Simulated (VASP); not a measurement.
# WC (Cm) in VASP: single point with r2SCAN

Aim: the single point of WC with r2SCAN.

Program: VASP 6.6.1. These are calculated values, not measurements. Logs are shortened: lines on timing, memory, paths and dates and some standing lists are left out, and cuts for length are marked.

## (1) The cell of the first run

It takes space group Cm (No. 8, monoclinic). Conventional cell: a = 5.024 Å, b = 2.901 Å, c = 2.829 Å, α = 90.00°, β = 90.00°, γ = 90.00°. Within 2.7 Å of W (site symmetry m) lie 6 C at 2.06 to 2.39 Å. Within 2.7 Å of C (site symmetry m) lie 6 W at 2.06 to 2.39 Å.

## (2) Single point, r2SCAN

Input file POSCAR:

```
WC
1.0
    2.9005014360      0.0000000000      0.0000000000
   -1.4502507180      2.5119079273      0.0000000000
    0.0000000000      0.0000000000      2.8290000000
W C
1 1
Direct
    0.0000000000      0.0000000000      0.0000000000
    0.7274923405      0.3637461703      0.5456192554
```

Input file INCAR.step1:

```
PREC = Accurate
ENCUT = 520
ISMEAR = 0
SIGMA = 0.15
LREAL = False
LASPH = True
NELM = 60
NBANDS = 16
GGA = PE
ALGO = Normal
EDIFF = 1E-4
LWAVE = True
LCHARG = False
```

Input file INCAR.step2:

```
PREC = Accurate
ENCUT = 520
EDIFF = 1E-6
ISMEAR = 0
SIGMA = 0.15
LREAL = False
LASPH = True
NELM = 60
ALGO = Normal
ISIF = 2
LWAVE = False
LCHARG = False
METAGGA = R2SCAN
LMIXTAU = True
NBANDS = 16
ISTART = 1
```

Input file KPOINTS:

```
regular mesh
0
Gamma
  18 18 16
```

Potentials or basis: VASP PAW PBE potentials, release 64 (W_sv, C).

Run with:

```console
cat potpaw_PBE.64/W_sv/POTCAR potpaw_PBE.64/C/POTCAR > POTCAR
cp INCAR.step1 INCAR
mpirun -np 1 vasp_std > vasp.out
cp INCAR.step2 INCAR
mpirun -np 1 vasp_std > vasp.out
```

OUTCAR:

```text
PREC = Accurate
   ENCUT = 520
   EDIFF = 1E-6
   ISMEAR = 0
   LREAL = False
   LASPH = True
   NELM = 60
   ISIF = 2
   METAGGA = R2SCAN
   ISTART = 1

 ion  position               nearest neighbor table
   1  0.000  0.000  0.000-   2 2.06   2 2.06   2 2.23   2 2.23   2 2.23   2 2.39
   2  0.727  0.364  0.546-   1 2.06   1 2.06   1 2.23   1 2.23   1 2.23   1 2.39

  LATTYP: Found a hexagonal cell.
 ALAT       =     2.9005014360
 C/A-ratio  =     0.9753485949

  Lattice vectors:

 A1 = (   2.9005014360,   0.0000000000,   0.0000000000)
 A2 = (  -1.4502507180,   2.5119079273,   0.0000000000)
 A3 = (   0.0000000000,   0.0000000000,   2.8290000000)

Analysis of symmetry for initial positions (statically):
=====================================================================
 Subroutine PRICEL returns:
 Original cell was already a primitive cell.

 Routine SETGRP: Setting up the symmetry group for a
 hexagonal supercell.

 Subroutine GETGRP returns: Found  2 space group operations
 (whereof  2 operations were pure point group operations)
 out of a pool of 24 trial point group operations.

The static configuration has the point symmetry C_1h.

Analysis of symmetry for dynamics (positions and initial velocities):
=====================================================================
 Subroutine PRICEL returns:
 Original cell was already a primitive cell.

 Routine SETGRP: Setting up the symmetry group for a
 hexagonal supercell.

 Subroutine GETGRP returns: Found  2 space group operations
 (whereof  2 operations were pure point group operations)
 out of a pool of 24 trial point group operations.

The dynamic configuration has the point symmetry C_1h.

 Subroutine INISYM returns: Found  2 space group operations
 (whereof  2 operations are pure point group operations),
 and found     1 'primitive' translations

----------------------------------------------------------------------------------------

                                     Primitive cell

  volume of cell :      20.6115

  direct lattice vectors                    reciprocal lattice vectors
     2.900501436  0.000000000  0.000000000     0.344767973  0.199051882  0.000000000
    -1.450250718  2.511907927  0.000000000     0.000000000  0.398103764  0.000000000
     0.000000000  0.000000000  2.829000000     0.000000000  0.000000000  0.353481796

  length of vectors
     2.900501436  2.900501436  2.829000000     0.398103764  0.398103764  0.353481796

  position of ions in fractional coordinates (direct lattice)
     0.000000000  0.000000000  0.000000000
     0.727492340  0.363746170  0.545619255

  ion indices of the primitive-cell ions
   primitive index   ion index
                 1           1
                 2           2

----------------------------------------------------------------------------------------

 KPOINTS: regular mesh

Automatic generation of k-mesh.
 Grid dimensions read from file:
 generate k-points for:   18   18   16

 Generating k-lattice:

  Cartesian coordinates                     Fractional coordinates (reciprocal lattice)
     0.019153776  0.011058438  0.000000000     0.055555556  0.000000000  0.000000000
     0.000000000  0.022116876  0.000000000     0.000000000  0.055555556  0.000000000
     0.000000000  0.000000000  0.022092612     0.000000000  0.000000000  0.062500000

  Length of vectors
     0.022116876  0.022116876  0.022092612

  Shift w.r.t. Gamma in fractional coordinates (k-lattice)
     0.000000000  0.000000000  0.000000000

 Subroutine IBZKPT returns following result:
 ===========================================

 Found   1379 irreducible k-points:

 Following reciprocal coordinates:
            Coordinates               Weight
  0.000000  0.000000  0.000000      1.000000
  0.055556  0.000000  0.000000      2.000000
  0.000000  0.055556  0.000000      4.000000
  0.111111  0.000000  0.000000      2.000000
  0.000000  0.111111  0.000000      4.000000
  0.166667  0.000000  0.000000      2.000000
[... 16 lines left out ...]
 -0.055556  0.166667  0.000000      4.000000
 -0.166667  0.111111  0.000000      4.000000
 [... further k-points ...]
   k-points           NKPTS =   1379   k-points in BZ     NKDIM =   1379   number of bands    NBANDS=     16
   number of dos      NEDOS =    301   number of ions     NIONS =      2
   total plane-waves  NPLWV =  13824
   dimension x,y,z NGX =    24 NGY =   24 NGZ =   24
   dimension x,y,z NGXF=    48 NGYF=   48 NGZF=   48
   ions per type =               1   1
   NGX,Y,Z   is equivalent  to a cutoff of  13.76, 13.76, 14.10 a.u.
   NGXF,Y,Z  is equivalent  to a cutoff of  27.51, 27.51, 28.21 a.u.
 SYSTEM =  unknown system
   PREC   = accura    normal or accurate (medium, high low for compatibility)
   ISTART =      1    job   : 0-new  1-cont  2-samecut
   ICHARG =      0    charge: 1-file 2-atom 10-const
   ISPIN  =      1    spin polarized calculation?
   LNONCOLLINEAR =      F non collinear calculations
   LSORBIT =      F    spin-orbit coupling
   LASPH  =      T    aspherical Exc in radial PAW
   ENCUT  =  520.0 eV  38.22 Ry    6.18 a.u.   5.39  5.39  5.26*2*pi/ulx,y,z
   NELM   =     60;   NELMIN=  2; NELMDL=  0     # of ELM steps
   EDIFF  = 0.1E-05   stopping-criterion for ELM
   LREAL  =      F    real-space projection
   EDIFFG = 0.1E-04   stopping-criterion for IOM
   NSW    =      0    number of steps for IOM
   IBRION =     -1    ionic relax: 0-MD 1-quasi-New 2-CG
   NFREE  =      0    steps in history (QN), initial steepest desc. (CG)
   ISIF   =      2    stress and relaxation
   ISYM   =      2    0-nonsym 1-usesym 2-fastsym
   POTIM  = 0.5000    time-step for ionic-motion
   TEBEG  =    0.0;   TEEND  =   0.0 temperature during run
   PSTRESS=    0.0 pullay stress
   NELECT =      18.0000    total number of electrons
   NUPDOWN=      -1.0000    fix difference up-down
   EMIN   =  10.00;   EMAX   =-10.00  energy-range for DOS
   EFERMI =   0.00;   METHOD = LEGACY
   ISMEAR =     0;   SIGMA  =   0.15  broadening in eV -4-tet -1-fermi 0-gaus
   EFERMI_NEDOS =   21; number of points for ismear=-14 and -15
   IALGO  =     38    algorithm
   IMIX   =      4    mixing-type and parameters
     AMIX     =   0.40;   BMIX     =  1.00
     AMIX_MAG =   1.60;   BMIX_MAG =  1.00
  volume/ion in A,a.u.               =      10.31        69.55
  Fermi-wavevector in a.u.,A,eV,Ry     =   1.564813  2.957068 33.315762  2.448639
  Thomas-Fermi vector in A             =   2.667381
   LORBIT       =      0    0 simple, 1 ext, 2 COOP (PROOUT), +10 PAW based schemes
   METAGGA = R2SCAN    functional components
   LHFCALC =     F    Hartree Fock is set to
   AEXX    =    0.0000 exact exchange contribution
   IVDW    =     0    specifies the selected vdW correction
   LEPSILON=     F    determine dielectric tensor
   LRPA    =     F    only Hartree local field effects (RPA)
 non-spin polarized calculation
 Gauss-broadening in eV      SIGMA  =   0.15
  energy-cutoff  :      520.00
  volume of cell :       20.61
 maximum number of plane-waves:       580
 NGX is ok and might be reduce to    24

 number of electron      18.0000000 magnetization

 Free energy of the ion-electron system (eV)
  ---------------------------------------------------
  ext. energy  EPLUGINS =         0.00000000
  ---------------------------------------------------
  free energy    TOTEN  =       -61.30092422 eV

  energy without entropy =      -61.29843524  energy(sigma->0) =      -61.29967973

 E-fermi :  11.1721     XC(G=0): -14.9921

 val. band max:       11.1673476968   @ k =  -0.2222  -0.3889   0.0000
 cond. band min:      11.1732262488   @ k =   0.4444   0.1111   0.3750
 fundamental gap:      0.0058785520
 Fermi energy:        11.1721052254

 k-point     1 :       0.0000    0.0000    0.0000
  band No.  band energies     occupation
      1     -64.8113      2.00000
      2     -28.1407      2.00000
      3     -28.0358      2.00000
      4     -28.0235      2.00000
      5      -4.2320      2.00000
      6       6.2284      2.00000
[... 8 lines left out ...]
     15      25.8822      0.00000
     16      27.9690      0.00000

 k-point     2 :       0.0556    0.0000    0.0000
  band No.  band energies     occupation
      1     -64.8093      2.00000
      2     -28.1379      2.00000
      3     -28.0508      2.00000
      4     -28.0422      2.00000
      5      -4.1526      2.00000
      6       6.2717      2.00000
[... 8 lines left out ...]
     15      25.5583      0.00000
     16      28.4595      0.00000

 k-point     3 :       0.0000    0.0556    0.0000
  band No.  band energies     occupation
      1     -64.8092      2.00000
      2     -28.1374      2.00000
      3     -28.0624      2.00000
      4     -28.0318      2.00000
      5      -4.1442      2.00000
      6       6.2494      2.00000
[... 8 lines left out ...]
     15      25.8435      0.00000
     16      28.1027      0.00000

 k-point     4 :       0.1111    0.0000    0.0000
  band No.  band energies     occupation
      1     -64.8034      2.00000
      2     -28.1444      2.00000
      3     -28.1142      2.00000
      4     -28.0603      2.00000
      5      -3.9218      2.00000
      6       6.3186      2.00000
[... 8 lines left out ...]
     15      25.0667      0.00000
     16      29.3591      0.00000
[... 324 lines left out ...]
 k-point    22 :       0.1111    0.0556    0.0000
  band No.  band energies     occupation
      1     -64.7979      2.00000
      2     -28.2087      2.00000
      3     -28.1143      2.00000
      4     -28.0785      2.00000
      5      -3.6916      2.00000
      6       6.1595      2.00000
[... 8 lines left out ...]
     15      24.9920      0.00000
     16      29.6415      0.00000

 k-point    23 :      -0.0556    0.1667    0.0000
  band No.  band energies     occupation
      1     -64.7977      2.00000
      2     -28.2251      2.00000
      3     -28.1160      2.00000
      4     -28.0659      2.00000
      5      -3.6262      2.00000
      6       6.0506      2.00000
[... 8 lines left out ...]
     15      26.0587      0.00000
     16      28.6242      0.00000

 k-point    24 :      -0.1667    0.1111    0.0000
  band No.  band energies     occupation
      1     -64.7978      2.00000
      2     -28.2142      2.00000
      3     -28.1158      2.00000
      4     -28.0737      2.00000
      5      -3.6645      2.00000
      6       6.0935      2.00000
[... 8 lines left out ...]
     15      25.4044      0.00000
     16      29.1814      0.00000

 [... further k-points ...]

------------------------ aborting loop because EDIFF is reached ----------------------------------------

  FORCE on cell =-STRESS in cart. coord.  units (eV):
  Direction    XX          YY          ZZ          XY          YZ          ZX
  --------------------------------------------------------------------------------------
  -------------------------------------------------------------------------------------
  Total        1.0786115      2.0155811      2.1734983     -0.8114396      0.4143575      0.7176923
  in kB       83.8428170    156.6755113    168.9507567    -63.0749635     32.2089112     55.7877863
  external PRESSURE =     136.4896950 kB  Pullay stress =       0.0000000 kB

 VOLUME and BASIS-vectors are now :
 -----------------------------------------------------------------------------
  energy-cutoff  :      520.00
  volume of cell :       20.61
      direct lattice vectors                 reciprocal lattice vectors
     2.900501436  0.000000000  0.000000000     0.344767973  0.199051882  0.000000000
    -1.450250718  2.511907927  0.000000000     0.000000000  0.398103764  0.000000000
     0.000000000  0.000000000  2.829000000     0.000000000  0.000000000  0.353481796

 POSITION                                       TOTAL-FORCE (eV/Angst)
 -----------------------------------------------------------------------------------
      0.00000      0.00000      0.00000         2.028429      1.171114      2.020948
      1.58257      0.91370      1.54356        -2.028429     -1.171114     -2.020948
 -----------------------------------------------------------------------------------
    total drift:                               -0.000029     -0.000017     -0.000147

  FREE ENERGIE OF THE ION-ELECTRON SYSTEM (eV)
  ---------------------------------------------------
  free  energy   TOTEN  =       -61.3009242173 eV

  energy  without entropy=      -61.2984352435  energy(sigma->0) =      -61.29967973
```

Run time: 15 min. Hardware: 1 thread of Intel Xeon Platinum 8259CL at 2.50GHz (Skylake/Cascade Lake), shared host; peak memory 0.53 GiB.

What came out:

* Free energy: -61.3009 eV
* Pressure: 13.6 GPa
* Largest force: 3.094 eV/Å
* Band gap on the k mesh: zero (bands 9 and 10 overlap by 1.25 eV)

Forces on the atoms (eV/Å):
```
W    2.028  1.171  2.021
C   -2.028 -1.171 -2.021
```

Caveat: the cell differs from its parent crystal (all C atoms moved -0.200 Å, as atom 2 towards its neighbour atom 1 (W) at 2.192 Å); the stress differs along the axes, from 8 to 17 GPa; the PAW data sets were made with another functional, which shifts forces and pressure a little; spin-orbit coupling is left out, which moves the levels of the heavy elements.
